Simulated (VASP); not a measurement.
# MoSeS (l.b): single point with LDA

MoSeS (l.b), a slab with vacuum:

```
S Mo Se
1.0
     3.15357    0.00000    0.00000
    -1.57678    2.73107    0.00000
     0.00000    0.00000   24.34000
S Mo Se
1 1 1
Cartesian
  0.0000 0.0000 13.6155
  0.0000 1.8207 15.1444
  0.0000 0.0000 16.8458
```

- Program: VASP 6.6.1
- Task: single point
- Functional: LDA
- Potentials or basis: VASP PAW LDA potentials, release 64 (S, Mo_sv, Se)
- Cutoff: 400 eV
- k mesh: 12 × 12 × 1
- Occupations: gaussian, width 0.04 eV
- Spin: no spin polarisation
- Dipole correction: yes
- Further INCAR settings: ALGO = Normal; EDIFF = 1e-06; NBANDS = 20; NELMDL = -8

```json
{
  "Largest force": "0.070 eV/Å",
  "Band gap on the k mesh": "1.71 eV, indirect (least direct gap 1.87 eV)"
}
```

Forces in eV/Å, atoms in the order of the input:
```
S    0.000  0.000 -0.015
Mo   0.000  0.000 -0.055
Se   0.000  0.000  0.070
```

Levels at points of the mesh, in eV from the valence-band top:
```
           k point  band 10  band 11  band 12  band 13  band 14  band 15  band 16  band 17
(0.00, 0.00, 0.00)    -2.14    -1.08    -1.08    -0.22     3.09     3.09     3.48     3.48
(0.50, 0.00, 0.00)    -3.01    -2.01    -0.65    -0.54     2.41     2.76     3.86     4.49
```

It took 63 s on 1 thread of Intel(R) Xeon(R) Platinum 8488C (Sapphire Rapids), on a shared host, peak memory 0.25 GiB.
